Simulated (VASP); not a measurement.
# ReB2 (P6_3/mmc) in VASP: notebook

The runs below take ReB2 through single point, relaxation of cell and atoms, with LDA.

Everything below comes from runs of VASP 6.6.1. Logs are shortened: lines on timing, memory, paths and dates and some standing lists are left out, and cuts for length are marked.

### Step 1. The cell of the first run

Symmetry: P6_3/mmc, No. 194, hexagonal system. Conventional cell: a = 2.873 Å, b = 2.873 Å, c = 7.417 Å, α = 90.00°, β = 90.00°, γ = 120.00°. Re (site symmetry -6m2) has 8 B at 2.21 to 2.24 Å and 6 Re at 2.87 Å within 2.9 Å. Within 2.4 Å of B (site symmetry 3m) lie 3 B at 1.80 Å and 4 Re at 2.21 to 2.24 Å.

### Step 2. Single point, LDA

Contents of INCAR:

```
SYSTEM = ReB2
  PREC = Accurate
  ENCUT = 520
  EDIFF = 1E-6
  ISMEAR = 0
  SIGMA = 0.1
  LREAL = .False.
  LASPH = .True.
  NELM = 100
  ALGO = Normal
  ISIF = 2
  LWAVE = .False.
  LCHARG = .False.
  NBANDS = 22
```

Contents of KPOINTS:

```
regular mesh
0
Gamma
  15 15 6
  0 0 0
```

Contents of POSCAR:

```
ReB2
1.0
    2.8727487330      0.0000000000      0.0000000000
   -1.4363743665      2.4878733815      0.0000000000
    0.0000000000      0.0000000000      7.4169800043
Re B
2 4
Direct
    0.3333333333      0.6666666667      0.2500000000
    0.6666666667      0.3333333333      0.7500000000
    0.3333333333      0.6666666667      0.5479042175
    0.6666666667      0.3333333333      0.0479042175
    0.3333333333      0.6666666667      0.9520957825
    0.6666666667      0.3333333333      0.4520957825
```

Potentials or basis: VASP PAW LDA potentials, release 64 (Re, B).

Command:

```sh
cat potpaw_LDA.64/Re/POTCAR potpaw_LDA.64/B/POTCAR > POTCAR
mpirun -np 1 vasp_std > vasp.out
```

OUTCAR:

```text
SYSTEM = ReB2
   PREC = Accurate
   ENCUT = 520
   EDIFF = 1E-6
   ISMEAR = 0
   LREAL = .False.
   LASPH = .True.
   NELM = 100
   ISIF = 2

 ion  position               nearest neighbor table
   1  0.333  0.667  0.250-   3 2.21   5 2.21   4 2.24   6 2.24   4 2.24   6 2.24   4 2.24   6 2.24

   2  0.667  0.333  0.750-   4 2.21   6 2.21   3 2.24   5 2.24   3 2.24   5 2.24   5 2.24   3 2.24

   3  0.333  0.667  0.548-   6 1.80   6 1.80   6 1.80   1 2.21   2 2.24   2 2.24   2 2.24
   4  0.667  0.333  0.048-   5 1.80   5 1.80   5 1.80   2 2.21   1 2.24   1 2.24   1 2.24
   5  0.333  0.667  0.952-   4 1.80   4 1.80   4 1.80   1 2.21   2 2.24   2 2.24   2 2.24
   6  0.667  0.333  0.452-   3 1.80   3 1.80   3 1.80   2 2.21   1 2.24   1 2.24   1 2.24

  LATTYP: Found a hexagonal cell.
 ALAT       =     2.8727487330
 C/A-ratio  =     2.5818408408

  Lattice vectors:

 A1 = (   2.8727487330,   0.0000000000,   0.0000000000)
 A2 = (  -1.4363743665,   2.4878733815,   0.0000000000)
 A3 = (   0.0000000000,   0.0000000000,   7.4169800043)

Analysis of symmetry for initial positions (statically):
=====================================================================
 Subroutine PRICEL returns:
 Original cell was already a primitive cell.

 Routine SETGRP: Setting up the symmetry group for a
 hexagonal supercell.

 Subroutine GETGRP returns: Found 24 space group operations
 (whereof 12 operations were pure point group operations)
 out of a pool of 24 trial point group operations.

The static configuration has the point symmetry D_3d.
 The point group associated with its full space group is D_6h.

Analysis of symmetry for dynamics (positions and initial velocities):
=====================================================================
 Subroutine PRICEL returns:
 Original cell was already a primitive cell.

 Routine SETGRP: Setting up the symmetry group for a
 hexagonal supercell.

 Subroutine GETGRP returns: Found 24 space group operations
 (whereof 12 operations were pure point group operations)
 out of a pool of 24 trial point group operations.

The dynamic configuration has the point symmetry D_3d.
 The point group associated with its full space group is D_6h.

 Subroutine INISYM returns: Found 24 space group operations
 (whereof 12 operations are pure point group operations),
 and found     1 'primitive' translations

----------------------------------------------------------------------------------------

                                     Primitive cell

  volume of cell :      53.0094

  direct lattice vectors                    reciprocal lattice vectors
     2.872748733  0.000000000  0.000000000     0.348098665  0.200974858  0.000000000
    -1.436374366  2.487873382  0.000000000     0.000000000  0.401949716  0.000000000
     0.000000000  0.000000000  7.416980004     0.000000000  0.000000000  0.134825765

  length of vectors
     2.872748733  2.872748733  7.416980004     0.401949716  0.401949716  0.134825765

  position of ions in fractional coordinates (direct lattice)
     0.333333333  0.666666667  0.250000000
     0.666666667  0.333333333  0.750000000
     0.333333333  0.666666667  0.547904217
     0.666666667  0.333333333  0.047904217
     0.333333333  0.666666667  0.952095783
     0.666666667  0.333333333  0.452095783

  ion indices of the primitive-cell ions
   primitive index   ion index
                 1           1
                 2           2
                 3           3
                 4           4
                 5           5
                 6           6

----------------------------------------------------------------------------------------

 KPOINTS: regular mesh

Automatic generation of k-mesh.
 Grid dimensions read from file:
 generate k-points for:   15   15    6

 Generating k-lattice:

  Cartesian coordinates                     Fractional coordinates (reciprocal lattice)
     0.023206578  0.013398324  0.000000000     0.066666667  0.000000000  0.000000000
     0.000000000  0.026796648  0.000000000     0.000000000  0.066666667  0.000000000
     0.000000000  0.000000000  0.022470961     0.000000000  0.000000000  0.166666667

  Length of vectors
     0.026796648  0.026796648  0.022470961

  Shift w.r.t. Gamma in fractional coordinates (k-lattice)
     0.000000000  0.000000000  0.000000000

 Subroutine IBZKPT returns following result:
 ===========================================

 Found    108 irreducible k-points:

 Following reciprocal coordinates:
            Coordinates               Weight
  0.000000  0.000000  0.000000      1.000000
  0.066667 -0.000000  0.000000      6.000000
  0.133333 -0.000000  0.000000      6.000000
  0.200000 -0.000000  0.000000      6.000000
  0.266667 -0.000000  0.000000      6.000000
  0.333333 -0.000000  0.000000      6.000000
[... 16 lines left out ...]
  0.333333  0.200000  0.000000     12.000000
  0.400000  0.200000  0.000000      6.000000
 [... further k-points ...]
   k-points           NKPTS =    108   k-points in BZ     NKDIM =    108   number of bands    NBANDS=     22
   number of dos      NEDOS =    301   number of ions     NIONS =      6
   total plane-waves  NPLWV =  32256
   dimension x,y,z NGX =    24 NGY =   24 NGZ =   56
   dimension x,y,z NGXF=    48 NGYF=   48 NGZF=  112
   ions per type =               2   4
   NGX,Y,Z   is equivalent  to a cutoff of  13.89, 13.89, 12.55 a.u.
   NGXF,Y,Z  is equivalent  to a cutoff of  27.78, 27.78, 25.10 a.u.
 SYSTEM =  ReB2
   PREC   = accura    normal or accurate (medium, high low for compatibility)
   ISTART =      0    job   : 0-new  1-cont  2-samecut
   ICHARG =      2    charge: 1-file 2-atom 10-const
   ISPIN  =      1    spin polarized calculation?
   LNONCOLLINEAR =      F non collinear calculations
   LSORBIT =      F    spin-orbit coupling
   LASPH  =      T    aspherical Exc in radial PAW
   ENCUT  =  520.0 eV  38.22 Ry    6.18 a.u.   5.34  5.34 13.79*2*pi/ulx,y,z
   NELM   =    100;   NELMIN=  2; NELMDL= -5     # of ELM steps
   EDIFF  = 0.1E-05   stopping-criterion for ELM
   LREAL  =      F    real-space projection
[... 7 lines left out ...]
   TEBEG  =    0.0;   TEEND  =   0.0 temperature during run
   PSTRESS=    0.0 pullay stress
   NELECT =      26.0000    total number of electrons
   NUPDOWN=      -1.0000    fix difference up-down
   EMIN   =  10.00;   EMAX   =-10.00  energy-range for DOS
   EFERMI =   0.00;   METHOD = LEGACY
   ISMEAR =     0;   SIGMA  =   0.10  broadening in eV -4-tet -1-fermi 0-gaus
   EFERMI_NEDOS =   21; number of points for ismear=-14 and -15
   IALGO  =     38    algorithm
   IMIX   =      4    mixing-type and parameters
     AMIX     =   0.40;   BMIX     =  1.00
     AMIX_MAG =   1.60;   BMIX_MAG =  1.00
  volume/ion in A,a.u.               =       8.83        59.62
  Fermi-wavevector in a.u.,A,eV,Ry     =   1.291065  2.439760 22.678872  1.666850
  Thomas-Fermi vector in A             =   2.422858
   LORBIT       =      0    0 simple, 1 ext, 2 COOP (PROOUT), +10 PAW based schemes
   GGA     = CA    functional components
   LHFCALC =     F    Hartree Fock is set to
   AEXX    =    0.0000 exact exchange contribution
   IVDW    =     0    specifies the selected vdW correction
   LEPSILON=     F    determine dielectric tensor
   LRPA    =     F    only Hartree local field effects (RPA)
 non-spin polarized calculation
 Gauss-broadening in eV      SIGMA  =   0.10
  energy-cutoff  :      520.00
  volume of cell :       53.01
 maximum number of plane-waves:      1448
 NGX is ok and might be reduce to    24

 number of electron      26.0000000 magnetization

 Free energy of the ion-electron system (eV)
  ---------------------------------------------------
  ext. energy  EPLUGINS =         0.00000000
  ---------------------------------------------------
  free energy    TOTEN  =       -60.07012508 eV

  energy without entropy =      -60.06469408  energy(sigma->0) =      -60.06740958

 E-fermi :   8.3788     XC(G=0): -13.3560

 val. band max:        8.3341353461   @ k =   0.3333   0.2000   0.3333
 cond. band min:       8.3790791350   @ k =   0.2000   0.2000   0.3333
 fundamental gap:      0.0449437889
 Fermi energy:         8.3788136342

 k-point     1 :       0.0000    0.0000    0.0000
  band No.  band energies     occupation
      1      -5.8716      2.00000
      2      -3.5831      2.00000
      3      -1.6744      2.00000
      4       1.2763      2.00000
      5       4.6439      2.00000
      6       4.9653      2.00000
[... 14 lines left out ...]
     21      15.1681      0.00000
     22      15.1681      0.00000

 k-point     2 :       0.0667   -0.0000    0.0000
  band No.  band energies     occupation
      1      -5.7726      2.00000
      2      -3.5291      2.00000
      3      -1.5257      2.00000
      4       1.4039      2.00000
      5       4.6008      2.00000
      6       4.6593      2.00000
[... 14 lines left out ...]
     21      15.1593      0.00000
     22      15.4581      0.00000

 k-point     3 :       0.1333   -0.0000    0.0000
  band No.  band energies     occupation
      1      -5.4812      2.00000
      2      -3.3677      2.00000
      3      -1.1004      2.00000
      4       1.7586      2.00000
      5       3.9886      2.00000
      6       4.3550      2.00000
[... 14 lines left out ...]
     21      15.0847      0.00000
     22      16.2573      0.00000
[... 476 lines left out ...]
 k-point    23 :       0.3333    0.2000    0.0000
  band No.  band energies     occupation
      1      -1.8193      2.00000
      2      -0.9925      2.00000
      3       0.5089      2.00000
      4       0.5481      2.00000
      5       2.0243      2.00000
      6       2.1637      2.00000
[... 14 lines left out ...]
     21      16.6539      0.00000
     22      17.1357      0.00000

 k-point    24 :       0.4000    0.2000    0.0000
  band No.  band energies     occupation
      1      -1.2613      2.00000
      2      -0.4362      2.00000
      3      -0.0682      2.00000
      4      -0.0607      2.00000
      5       2.0326      2.00000
      6       2.0834      2.00000
[... 14 lines left out ...]
     21      17.2178      0.00000
     22      17.4675      0.00000

 [... further k-points ...]

------------------------ aborting loop because EDIFF is reached ----------------------------------------

  FORCE on cell =-STRESS in cart. coord.  units (eV):
  Direction    XX          YY          ZZ          XY          YZ          ZX
  --------------------------------------------------------------------------------------
  -------------------------------------------------------------------------------------
  Total        0.7391500      0.7391500      1.2339098     -0.0000000      0.0000000     -0.0000000
  in kB       22.3403572     22.3403572     37.2941718     -0.0000000      0.0000000     -0.0000000
  external PRESSURE =      27.3249621 kB  Pullay stress =       0.0000000 kB

 VOLUME and BASIS-vectors are now :
 -----------------------------------------------------------------------------
  energy-cutoff  :      520.00
  volume of cell :       53.01
      direct lattice vectors                 reciprocal lattice vectors
     2.872748733  0.000000000  0.000000000     0.348098665  0.200974858  0.000000000
    -1.436374366  2.487873382  0.000000000     0.000000000  0.401949716  0.000000000
     0.000000000  0.000000000  7.416980004     0.000000000  0.000000000  0.134825765

 POSITION                                       TOTAL-FORCE (eV/Angst)
 -----------------------------------------------------------------------------------
     -0.00000      1.65858      1.85425        -0.000000     -0.000000      0.000000
      1.43637      0.82929      5.56274         0.000000      0.000000      0.000000
     -0.00000      1.65858      4.06379         0.000000      0.000000     -0.038785
      1.43637      0.82929      0.35530         0.000000     -0.000000     -0.038785
     -0.00000      1.65858      7.06168        -0.000000      0.000000      0.038785
      1.43637      0.82929      3.35319         0.000000     -0.000000      0.038785
 -----------------------------------------------------------------------------------
    total drift:                               -0.000000      0.000000     -0.000000

  FREE ENERGIE OF THE ION-ELECTRON SYSTEM (eV)
  ---------------------------------------------------
  free  energy   TOTEN  =       -60.0701250835 eV

  energy  without entropy=      -60.0646940832  energy(sigma->0) =      -60.06740958
```

It took 63 s on 1 thread of Intel Xeon 6975P-C (Granite Rapids), shared host; peak memory 0.23 GiB.

Results:

| Property | Result |
| --- | --- |
| Free energy | -60.0701 eV |
| Pressure | 2.7 GPa |
| Largest force | 0.039 eV/Å |
| Band gap on the k mesh | zero (bands 13 and 14 overlap by 3.03 eV) |

Forces in eV/Å, atoms in the order of the input:
```
Re   0.000  0.000  0.000
Re   0.000  0.000  0.000
B    0.000  0.000 -0.039
B    0.000  0.000 -0.039
B    0.000  0.000  0.039
B    0.000  0.000  0.039
```

Stress tensor (GPa, compression positive):
```
2.23 0.00 0.00
0.00 2.23 0.00
0.00 0.00 3.73
```

Caveat: spin-orbit coupling is left out, which moves the levels of the heavy elements.

### Step 3. Relaxation of cell and atoms, LDA

This run uses another cell than the first one, of 9.16 Å³/atom.

Contents of INCAR:

```
SYSTEM = ReB2
ALGO = Normal ; EDIFF = 1E-7
EDIFFG = -0.005 ; ENCUT = 600
IBRION = 2 ; ISIF = 3
ISMEAR = 0 ; LASPH = .True.
LCHARG = .False. ; LREAL = .False.
LWAVE = .False. ; NELM = 100
NSW = 70 ; PREC = Accurate
SIGMA = 0.1
```

Contents of KPOINTS:

```
k-points
0
Gamma
  15 15 6
  0 0 0
```

Contents of POSCAR:

```
ReB2
1.0
    2.9098657298      0.0000000000      0.0000000000
   -1.4549328649      2.5200176436      0.0000000000
    0.0000000000      0.0000000000      7.4967640618
Re B
2 4
Direct
    0.3333333333      0.6666666667      0.2500000000
    0.6666666667      0.3333333333      0.7500000000
    0.3333333333      0.6666666667      0.5476184152
    0.6666666667      0.3333333333      0.0476184152
    0.3333333333      0.6666666667      0.9523815848
    0.6666666667      0.3333333333      0.4523815848
```

Potentials or basis: VASP PAW LDA potentials, release 64 (Re, B).

Command:

```sh
cat potpaw_LDA.64/Re/POTCAR potpaw_LDA.64/B/POTCAR > POTCAR
mpirun -np 1 vasp_std > vasp.out
```

Run time: 4.1 min. Hardware: 1 thread of Intel Xeon 6975P-C (Granite Rapids), shared host; peak memory 0.25 GiB.

The run converged. Its results:

```
Free energy                           : -60.0793 eV
Relaxed volume                        : 8.90 Å³/atom
Relaxed cell                          : a = 2.879 Å, b = 2.879 Å, c = 7.439 Å, α = 90.00°, β = 90.00°, γ = 120.00°
Space group after relaxing (to 0.1 Å) : P6_3/mmc (No. 194)
Energy gained by relaxing             : 8.6 meV/atom
Ionic steps                           : 7
Pressure after relaxing               : 0.0 GPa
Band gap on the k mesh                : zero (bands 13 and 14 overlap by 3.00 eV)
```

Step by step:
```csv
step,energy change (eV),largest force (eV/Å),pressure (GPa),volume (Å³)
1,0.0000,0.0298,-10.24,54.97
2,0.1747,0.0022,24.84,50.44
3,-0.0502,0.0244,-0.30,53.48
4,-0.0502,0.0243,-0.09,53.45
5,-0.0505,0.0437,0.10,53.33
6,-0.0518,0.0124,0.00,53.38
7,-0.0518,0.0012,0.00,53.38
```

Final structure:
```
CELL_PARAMETERS angstrom
2.87864 0.00000 0.00000
-1.43932 2.49297 0.00000
0.00000 0.00000 7.43870
ATOMIC_POSITIONS crystal
Re 0.33333 0.66667 0.25000
Re 0.66667 0.33333 0.75000
B 0.33333 0.66667 0.54769
B 0.66667 0.33333 0.04769
B 0.33333 0.66667 0.95231
B 0.66667 0.33333 0.45231
```

Levels at points of the mesh, in eV from the Fermi level:
```csv
k point,band 10,band 11,band 12,band 13,band 14,band 15,band 16,band 17
"(0.00, 0.00, 0.00)",-2.39,-2.14,-2.14,0.22,0.22,2.40,2.40,3.97
"(0.00, 0.00, 0.50)",-2.71,-1.02,-1.02,-1.02,-1.02,3.83,3.83,3.83
```

Caveat: spin-orbit coupling is left out, which moves the levels of the heavy elements. Zero-point motion and thermal expansion aren't in these numbers.

The gap in the log of VASP goes by the Fermi energy; the results here count the filled bands.